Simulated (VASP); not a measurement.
# CoSi (P2_13) in VASP: notebook

CoSi is run at these levels: PBE; tasks: single point, relaxation of cell and atoms.

Program: VASP 6.6.1. These are calculated values, not measurements. Logs are shortened: lines on timing, memory, paths and dates and some standing lists are left out, and cuts for length are marked.

### Step 1. The cell of the first run

Symmetry: P2_13, No. 198, cubic system. The conventional cell has a = 4.445 Å, b = 4.445 Å, c = 4.445 Å, α = 90.00°, β = 90.00°, γ = 90.00°. Within 3.1 Å of Co (site symmetry 3) lie 7 Si at 2.32 to 2.44 Å and 6 Co at 2.73 Å. Within 3.1 Å of Si (site symmetry 3) lie 7 Co at 2.32 to 2.44 Å and 6 Si at 2.75 Å.

### Step 2. Single point, PBE

INCAR

```
SYSTEM = CoSi
PREC = Accurate
ENCUT = 520
EDIFF = 1E-6
ISMEAR = -1
SIGMA = 0.05
LREAL = .FALSE.
LASPH = .TRUE.
NELM = 80
ALGO = Normal
ISIF = 2
LWAVE = .FALSE.
LCHARG = .TRUE.
GGA = PE
LELF = .TRUE.
LVHAR = .TRUE.
NBANDS = 36
```

KPOINTS

```
Automatic mesh
0
G
  8 8 8
  0 0 0
```

POSCAR

```
CoSi
1.0
    4.4450000000      0.0000000000      0.0000000000
    0.0000000000      4.4450000000      0.0000000000
    0.0000000000      0.0000000000      4.4450000000
Co Si
4 4
Direct
    0.1446171186      0.1446171186      0.1446171186
    0.6446171186      0.3553828814      0.8553828814
    0.8553828814      0.6446171186      0.3553828814
    0.3553828814      0.8553828814      0.6446171186
    0.8430705666      0.8430705666      0.8430705666
    1.3430705666     -0.3430705666      0.1569294334
    0.1569294334      1.3430705666     -0.3430705666
   -0.3430705666      0.1569294334      1.3430705666
```

Potentials or basis: VASP PAW PBE potentials, release 64 (Co, Si).

Started as:

```bash
cat potpaw_PBE.64/Co/POTCAR potpaw_PBE.64/Si/POTCAR > POTCAR
mpirun -np 1 vasp_std > vasp.out
```

OUTCAR:

```text
SYSTEM = CoSi
   PREC = Accurate
   ENCUT = 520
   EDIFF = 1E-6
   ISMEAR = -1
   LREAL = .FALSE.
   LASPH = .TRUE.
   NELM = 80
   ISIF = 2
   GGA = PE

 ion  position               nearest neighbor table
   1  0.145  0.145  0.145-   5 2.32   6 2.34   7 2.34   8 2.34   6 2.44   7 2.44   8 2.44   3 2.73
                             4 2.73   2 2.73   4 2.73   3 2.73   2 2.73
   2  0.645  0.355  0.855-   6 2.32   5 2.34   7 2.34   8 2.34   7 2.44   8 2.44   5 2.44   1 2.73
                             3 2.73   3 2.73   4 2.73   4 2.73   1 2.73
   3  0.855  0.645  0.355-   7 2.32   6 2.34   5 2.34   8 2.34   8 2.44   5 2.44   6 2.44   1 2.73
                             2 2.73   2 2.73   1 2.73   4 2.73   4 2.73
   4  0.355  0.855  0.645-   8 2.32   6 2.34   7 2.34   5 2.34   6 2.44   7 2.44   5 2.44   1 2.73
                             1 2.73   2 2.73   2 2.73   3 2.73   3 2.73
   5  0.843  0.843  0.843-   1 2.32   2 2.34   3 2.34   4 2.34   2 2.44   3 2.44   4 2.44   6 2.75
                             7 2.75   8 2.75   8 2.75   7 2.75   6 2.75
   6  0.343  0.657  0.157-   2 2.32   1 2.34   3 2.34   4 2.34   3 2.44   4 2.44   1 2.44   8 2.75
                             5 2.75   7 2.75   7 2.75   8 2.75   5 2.75
   7  0.157  0.343  0.657-   3 2.32   2 2.34   1 2.34   4 2.34   4 2.44   1 2.44   2 2.44   8 2.75
                             5 2.75   6 2.75   5 2.75   6 2.75   8 2.75
   8  0.657  0.157  0.343-   4 2.32   2 2.34   3 2.34   1 2.34   2 2.44   3 2.44   1 2.44   7 2.75
                             5 2.75   5 2.75   6 2.75   6 2.75   7 2.75

  LATTYP: Found a simple cubic cell.
 ALAT       =     4.4450000000

  Lattice vectors:

 A1 = (   4.4450000000,   0.0000000000,   0.0000000000)
 A2 = (   0.0000000000,   4.4450000000,   0.0000000000)
 A3 = (   0.0000000000,   0.0000000000,   4.4450000000)

Analysis of symmetry for initial positions (statically):
=====================================================================
 Subroutine PRICEL returns:
 Original cell was already a primitive cell.

 Routine SETGRP: Setting up the symmetry group for a
 simple cubic supercell.

 Subroutine GETGRP returns: Found 12 space group operations
 (whereof  3 operations were pure point group operations)
 out of a pool of 48 trial point group operations.

The static configuration has the point symmetry C_3 .
 The point group associated with its full space group is T   .

Analysis of symmetry for dynamics (positions and initial velocities):
=====================================================================
 Subroutine PRICEL returns:
 Original cell was already a primitive cell.

 Routine SETGRP: Setting up the symmetry group for a
 simple cubic supercell.

 Subroutine GETGRP returns: Found 12 space group operations
[... 126 lines left out ...]
   PSTRESS=    0.0 pullay stress
   NELECT =      52.0000    total number of electrons
   NUPDOWN=      -1.0000    fix difference up-down
   EMIN   =  10.00;   EMAX   =-10.00  energy-range for DOS
   EFERMI =   0.00;   METHOD = LEGACY
   ISMEAR =    -1;   SIGMA  =   0.05  broadening in eV -4-tet -1-fermi 0-gaus
   EFERMI_NEDOS =   21; number of points for ismear=-14 and -15
   IALGO  =     38    algorithm
   IMIX   =      4    mixing-type and parameters
     AMIX     =   0.40;   BMIX     =  1.00
     AMIX_MAG =   1.60;   BMIX_MAG =  1.00
  volume/ion in A,a.u.               =      10.98        74.08
  Fermi-wavevector in a.u.,A,eV,Ry     =   1.374688  2.597784 25.711847  1.889767
  Thomas-Fermi vector in A             =   2.500092
   LORBIT       =      0    0 simple, 1 ext, 2 COOP (PROOUT), +10 PAW based schemes
   GGA     = PE    functional components
   LHFCALC =     F    Hartree Fock is set to
   AEXX    =    0.0000 exact exchange contribution
   IVDW    =     0    specifies the selected vdW correction
   LEPSILON=     F    determine dielectric tensor
   LRPA    =     F    only Hartree local field effects (RPA)
 non-spin polarized calculation
  energy-cutoff  :      520.00
  volume of cell :       87.82
 maximum number of plane-waves:      2392
 NGX is ok and might be reduce to    36
   NGX = 17   NGY = 17   NGZ = 17

 number of electron      52.0000010 magnetization

 Free energy of the ion-electron system (eV)
  ---------------------------------------------------
  ext. energy  EPLUGINS =         0.00000000
  ---------------------------------------------------
  free energy    TOTEN  =       -54.74831819 eV

  energy without entropy =      -54.73415223  energy(sigma->0) =      -54.74123521

 E-fermi :  11.9907     XC(G=0): -12.8185

 val. band max:       11.9557198515   @ k =   0.5000   0.5000   0.3750
 cond. band min:      12.0921136236   @ k =   0.5000   0.3750   0.3750
 fundamental gap:      0.1363937721
 Fermi energy:        11.9907078911

 k-point     1 :       0.0000    0.0000    0.0000
  band No.  band energies     occupation
      1      -1.6303      2.00000
      2       3.8295      2.00000
      3       3.8295      2.00000
      4       3.8295      2.00000
      5       6.5298      2.00000
      6       6.5298      2.00000
[... 925 lines left out ...]
     35      16.7637      0.00000
     36      17.5522      0.00000

 [... further k-points ...]

------------------------ aborting loop because EDIFF is reached ----------------------------------------

  FORCE on cell =-STRESS in cart. coord.  units (eV):
  Direction    XX          YY          ZZ          XY          YZ          ZX
  --------------------------------------------------------------------------------------
  -------------------------------------------------------------------------------------
  Total       -1.1767939     -1.1767939     -1.1767939      0.0000000      0.0000000      0.0000000
  in kB      -21.4682028    -21.4682028    -21.4682028      0.0000000      0.0000000      0.0000000
  external PRESSURE =     -21.4682028 kB  Pullay stress =       0.0000000 kB

 VOLUME and BASIS-vectors are now :
 -----------------------------------------------------------------------------
  energy-cutoff  :      520.00
  volume of cell :       87.82
      direct lattice vectors                 reciprocal lattice vectors
     4.445000000  0.000000000  0.000000000     0.224971879  0.000000000  0.000000000
     0.000000000  4.445000000  0.000000000     0.000000000  0.224971879  0.000000000
     0.000000000  0.000000000  4.445000000     0.000000000  0.000000000  0.224971879

 POSITION                                       TOTAL-FORCE (eV/Angst)
 -----------------------------------------------------------------------------------
      0.64282      0.64282      0.64282         0.001123      0.001123      0.001123
      2.86532      1.57968      3.80218         0.001123     -0.001123     -0.001123
      3.80218      2.86532      1.57968        -0.001123      0.001123     -0.001123
      1.57968      3.80218      2.86532        -0.001123     -0.001123      0.001123
      3.74745      3.74745      3.74745        -0.001381     -0.001381     -0.001381
      1.52495      2.92005      0.69755        -0.001381      0.001381      0.001381
      0.69755      1.52495      2.92005         0.001381     -0.001381      0.001381
      2.92005      0.69755      1.52495         0.001381      0.001381     -0.001381
 -----------------------------------------------------------------------------------
    total drift:                               -0.000000      0.000000      0.000000

  FREE ENERGIE OF THE ION-ELECTRON SYSTEM (eV)
  ---------------------------------------------------
  free  energy   TOTEN  =       -54.7483181906 eV

  energy  without entropy=      -54.7341522300  energy(sigma->0) =      -54.74123521
```

Wall time 59 s (1 thread of Intel Xeon 6975P-C (Granite Rapids), shared host); peak memory 0.26 GiB.

What came out:

| Property | Result |
| --- | --- |
| Free energy | -54.7483 eV |
| Pressure | -2.1 GPa |
| Band gap on the k mesh | zero (bands 26 and 27 overlap by 0.21 eV) |

Forces in eV/Å, atoms in the order of the input:
```
Co   0.001  0.001  0.001
Co   0.001 -0.001 -0.001
Co  -0.001  0.001 -0.001
Co  -0.001 -0.001  0.001
Si  -0.001 -0.001 -0.001
Si  -0.001  0.001  0.001
Si   0.001 -0.001  0.001
Si   0.001  0.001 -0.001
```

Levels at points of the mesh, in eV from the Fermi level:
```
           k point  band 22  band 23  band 24  band 25  band 26  band 27  band 28  band 29  band 30  band 31
(0.00, 0.00, 0.00)    -0.92    -0.80    -0.80    -0.04    -0.04    -0.04     2.42     2.42     2.42     2.85
(0.50, 0.00, 0.00)    -1.05    -0.67    -0.67    -0.50    -0.50     0.96     0.96     1.43     1.43     4.21
(0.50, 0.50, 0.00)    -1.50    -1.01    -1.01    -0.06    -0.06     0.54     0.54     1.94     1.94     2.45
(0.50, 0.50, 0.50)    -1.23    -1.23    -1.23    -0.25    -0.25    -0.25    -0.25     5.31     5.31     5.31
```

Caveat: the run has no spin polarisation.

### Step 3. Single point, PBE

This run uses another cell than the first one, of 10.87 Å³/atom.

INCAR

```
SYSTEM = CoSi
PREC = Accurate
ENCUT = 520
EDIFF = 1E-6
ISMEAR = -1
SIGMA = 0.05
LREAL = .FALSE.
LASPH = .TRUE.
NELM = 100
ALGO = Normal
ISIF = 2
LWAVE = .FALSE.
LCHARG = .FALSE.
GGA = PE
NBANDS = 36
```

KPOINTS

```
regular mesh
0
G
  8 8 8
  0 0 0
```

POSCAR

```
CoSi
1.0
    4.4307963486      0.0000000000      0.0000000000
    0.0000000000      4.4307963486      0.0000000000
    0.0000000000      0.0000000000      4.4307963486
Co Si
4 4
Direct
    0.1449932352      0.1449932352      0.1449932352
    0.6449932352      0.3550067648      0.8550067648
    0.8550067648      0.6449932352      0.3550067648
    0.3550067648      0.8550067648      0.6449932352
    0.8431861008      0.8431861008      0.8431861008
    1.3431861008     -0.3431861008      0.1568138992
    0.1568138992      1.3431861008     -0.3431861008
   -0.3431861008      0.1568138992      1.3431861008
```

Potentials or basis: VASP PAW PBE potentials, release 64 (Co, Si).

Started as:

```bash
cat potpaw_PBE.64/Co/POTCAR potpaw_PBE.64/Si/POTCAR > POTCAR
mpirun -np 1 vasp_std > vasp.out
```

OUTCAR:

```text
SYSTEM = CoSi
   PREC = Accurate
   ENCUT = 520
   EDIFF = 1E-6
   ISMEAR = -1
   LREAL = .FALSE.
   LASPH = .TRUE.
   NELM = 100
   ISIF = 2
   GGA = PE

 ion  position               nearest neighbor table
   1  0.145  0.145  0.145-   5 2.32   6 2.34   7 2.34   8 2.34   6 2.43   7 2.43   8 2.43   3 2.72
                             4 2.72   2 2.72   4 2.72   3 2.72   2 2.72
   2  0.645  0.355  0.855-   6 2.32   5 2.34   7 2.34   8 2.34   7 2.43   8 2.43   5 2.43   1 2.72
                             3 2.72   3 2.72   4 2.72   4 2.72   1 2.72
   3  0.855  0.645  0.355-   7 2.32   6 2.34   5 2.34   8 2.34   8 2.43   5 2.43   6 2.43   1 2.72
                             2 2.72   2 2.72   1 2.72   4 2.72   4 2.72
   4  0.355  0.855  0.645-   8 2.32   6 2.34   7 2.34   5 2.34   6 2.43   7 2.43   5 2.43   1 2.72
                             1 2.72   2 2.72   2 2.72   3 2.72   3 2.72
   5  0.843  0.843  0.843-   1 2.32   2 2.34   3 2.34   4 2.34   2 2.43   3 2.43   4 2.43   6 2.74
                             8 2.74   8 2.74   6 2.74   7 2.74   7 2.74
   6  0.343  0.657  0.157-   2 2.32   1 2.34   3 2.34   4 2.34   3 2.43   4 2.43   1 2.43   5 2.74
                             7 2.74   7 2.74   5 2.74   8 2.74   8 2.74
   7  0.157  0.343  0.657-   3 2.32   2 2.34   1 2.34   4 2.34   4 2.43   1 2.43   2 2.43   6 2.74
                             6 2.74   8 2.74   8 2.74   5 2.74   5 2.74
[... 1140 lines left out ...]
     35      16.9453      0.00000
     36      17.7551      0.00000

 [... further k-points ...]

------------------------ aborting loop because EDIFF is reached ----------------------------------------

  FORCE on cell =-STRESS in cart. coord.  units (eV):
  Direction    XX          YY          ZZ          XY          YZ          ZX
  --------------------------------------------------------------------------------------
  -------------------------------------------------------------------------------------
  Total       -0.0505991     -0.0505991     -0.0505991     -0.0000000     -0.0000000      0.0000000
  in kB       -0.9319826     -0.9319826     -0.9319826     -0.0000000     -0.0000000      0.0000000
  external PRESSURE =      -0.9319826 kB  Pullay stress =       0.0000000 kB

 VOLUME and BASIS-vectors are now :
 -----------------------------------------------------------------------------
  energy-cutoff  :      520.00
  volume of cell :       86.99
      direct lattice vectors                 reciprocal lattice vectors
     4.430796349  0.000000000  0.000000000     0.225693063  0.000000000  0.000000000
     0.000000000  4.430796349  0.000000000     0.000000000  0.225693063  0.000000000
     0.000000000  0.000000000  4.430796349     0.000000000  0.000000000  0.225693063

 POSITION                                       TOTAL-FORCE (eV/Angst)
 -----------------------------------------------------------------------------------
      0.64244      0.64244      0.64244         0.001602      0.001602      0.001602
      2.85783      1.57296      3.78836         0.001602     -0.001602     -0.001602
      3.78836      2.85783      1.57296        -0.001602      0.001602     -0.001602
      1.57296      3.78836      2.85783        -0.001602     -0.001602      0.001602
      3.73599      3.73599      3.73599         0.000187      0.000187      0.000187
      1.52059      2.91021      0.69481         0.000187     -0.000187     -0.000187
      0.69481      1.52059      2.91021        -0.000187      0.000187     -0.000187
      2.91021      0.69481      1.52059        -0.000187     -0.000187      0.000187
 -----------------------------------------------------------------------------------
    total drift:                               -0.000000      0.000000      0.000000

  FREE ENERGIE OF THE ION-ELECTRON SYSTEM (eV)
  ---------------------------------------------------
  free  energy   TOTEN  =       -54.7542658250 eV

  energy  without entropy=      -54.7404526730  energy(sigma->0) =      -54.74735925
```

stdout:

```text
POSCAR found type information on POSCAR CoSi
 POSCAR found :  2 types and       8 ions
 scaLAPACK will be used
 LDA part: xc-table for (Slater+PW92), standard interpolation
 POSCAR, INCAR and KPOINTS ok, starting setup
 FFT: planning ... GRIDC
 FFT: planning ... GRID_SOFT
 FFT: planning ... GRID
 WAVECAR not read
 entering main loop
```

It took 58 s on 1 thread of Intel Xeon 6975P-C (Granite Rapids), shared host; peak memory 0.26 GiB.

Results:

| Item | Value |
| --- | --- |
| Free energy | -54.7543 eV |
| Pressure | -0.1 GPa |
| Band gap on the k mesh | zero (bands 26 and 27 overlap by 0.21 eV) |

Forces on the atoms (eV/Å):
```
Co   0.002  0.002  0.002
Co   0.002 -0.002 -0.002
Co  -0.002  0.002 -0.002
Co  -0.002 -0.002  0.002
Si   0.000  0.000  0.000
Si   0.000  0.000  0.000
Si   0.000  0.000  0.000
Si   0.000  0.000  0.000
```

Caveat: the run has no spin polarisation. Spin polarisation is off, so any magnetic state and its effect on volume and gap are missing.

### Step 4. Relaxation of cell and atoms, PBE

INCAR

```
SYSTEM = CoSi
ALGO = Normal ; EDIFF = 1E-6
EDIFFG = -0.003 ; ENCUT = 600
GGA = PE ; IBRION = 2
ISIF = 3 ; ISMEAR = -1
LASPH = .TRUE. ; LCHARG = .FALSE.
LREAL = .FALSE. ; LWAVE = .FALSE.
NELM = 60 ; NSW = 80
PREC = Accurate ; SIGMA = 0.05
```

KPOINTS

```
k-points
0
G
  8 8 8
  0 0 0
```

POSCAR

```
CoSi
1.0
    4.4450000000      0.0000000000      0.0000000000
    0.0000000000      4.4450000000      0.0000000000
    0.0000000000      0.0000000000      4.4450000000
Co Si
4 4
Direct
    0.1440000000      0.1440000000      0.1440000000
    0.6440000000      0.3560000000      0.8560000000
    0.8560000000      0.6440000000      0.3560000000
    0.3560000000      0.8560000000      0.6440000000
    0.8430000000      0.8430000000      0.8430000000
    1.3430000000     -0.3430000000      0.1570000000
    0.1570000000      1.3430000000     -0.3430000000
   -0.3430000000      0.1570000000      1.3430000000
```

Started as:

```bash
cat potpaw_PBE.64/Co/POTCAR potpaw_PBE.64/Si/POTCAR > POTCAR
mpirun -np 1 vasp_std > vasp.out
```

It took 6.8 min on 1 thread of Intel Xeon 6975P-C (Granite Rapids), shared host; peak memory 0.29 GiB.

The run converged. Its results:

- Free energy: -54.7539 eV
- Relaxed volume: 10.86 Å³/atom
- Relaxed cell: a = 4.430 Å, b = 4.430 Å, c = 4.430 Å, α = 90.00°, β = 90.00°, γ = 90.00°
- Space group after relaxing (to 0.1 Å): P2_13 (No. 198)
- Energy gained by relaxing: 0.8 meV/atom
- Ionic steps: 16
- Pressure after relaxing: 0.0 GPa
- Band gap on the k mesh: zero (bands 26 and 27 overlap by 0.21 eV)

Forces in eV/Å, atoms in the order of the input:
```
Co   0.001  0.001  0.001
Co   0.001 -0.001 -0.001
Co  -0.001  0.001 -0.001
Co  -0.001 -0.001  0.001
Si  -0.002 -0.002 -0.002
Si  -0.002  0.002  0.002
Si   0.002 -0.002  0.002
Si   0.002  0.002 -0.002
```

The path:
```
step  energy change (eV)  largest force (eV/Å)  pressure (GPa)  volume (Å³)
   1              0.0000                0.0355           -2.13        87.82
   2              0.0020                0.0752            2.62        85.98
   3             -0.0058                0.0541            0.02        86.97
   4             -0.0058                0.0545            0.01        86.95
   5             -0.0038                0.0650            1.36        86.47
   6             -0.0058                0.0549            0.11        86.93
   7             -0.0063                0.0373            0.15        86.91
   8             -0.0066                0.0030            0.17        86.87
   9             -0.0065                0.0047           -0.34        87.06
  10             -0.0066                0.0030           -0.05        86.92
  11             -0.0066                0.0030            0.00        86.91
  12             -0.0066                0.0030           -0.03        86.91
  13             -0.0066                0.0016            0.07        86.88
  14             -0.0066                0.0021            0.08        86.90
  15             -0.0066                0.0027            0.06        86.91
  16             -0.0066                0.0029            0.04        86.91
```

Final structure:
```
Co Si
1.0
     4.42954    0.00000    0.00000
     0.00000    4.42954    0.00000
     0.00000    0.00000    4.42954
Co Si
4 4
Direct
  0.14506 0.14506 0.14506
  0.64506 0.35494 0.85494
  0.85494 0.64506 0.35494
  0.35494 0.85494 0.64506
  0.84323 0.84323 0.84323
  0.34323 0.65677 0.15677
  0.15677 0.34323 0.65677
  0.65677 0.15677 0.34323
```

Levels at points of the mesh, in eV from the Fermi level:
```csv
k point,band 23,band 24,band 25,band 26,band 27,band 28,band 29,band 30
"(0.00, 0.00, 0.00)",-0.81,-0.81,-0.04,-0.04,-0.04,2.47,2.47,2.47
"(0.50, 0.00, 0.00)",-0.68,-0.68,-0.51,-0.51,0.98,0.98,1.46,1.46
"(0.50, 0.50, 0.00)",-1.03,-1.03,-0.06,-0.06,0.56,0.56,1.98,1.98
"(0.50, 0.50, 0.50)",-1.25,-1.25,-0.25,-0.25,-0.25,-0.25,5.38,5.38
```

Caveat: the run has no spin polarisation. Spin polarisation is off, so any magnetic state and its effect on volume and gap are missing.

### Step 5. Overview

| task | cell | cutoff (eV) | gap on the mesh (eV) | pressure (GPa) |
| --- | --- | --- | --- | --- |
| single point | a = 4.445 Å, 8 atoms, atomic positions A | 520 | none | -2.1 |
| single point | a = 4.431 Å, 8 atoms, atomic positions B | 520 | none | -0.1 |
| relaxation of cell and atoms | relaxed from a = 4.445 Å, 8 atoms, atomic positions C | 600 | none | 0.0 |

Alike in all rows: level PBE; potentials or basis VASP PAW PBE potentials, release 64 (Co, Si); no spin polarisation; k mesh 8 × 8 × 8; smearing fermi-dirac 0.05 eV.

Caveats: the run has no spin polarisation.

Total energies depend on the potentials used, so only differences within one code and one set of settings carry meaning.

The gap in the log of VASP goes by the Fermi energy; the results here count the filled bands.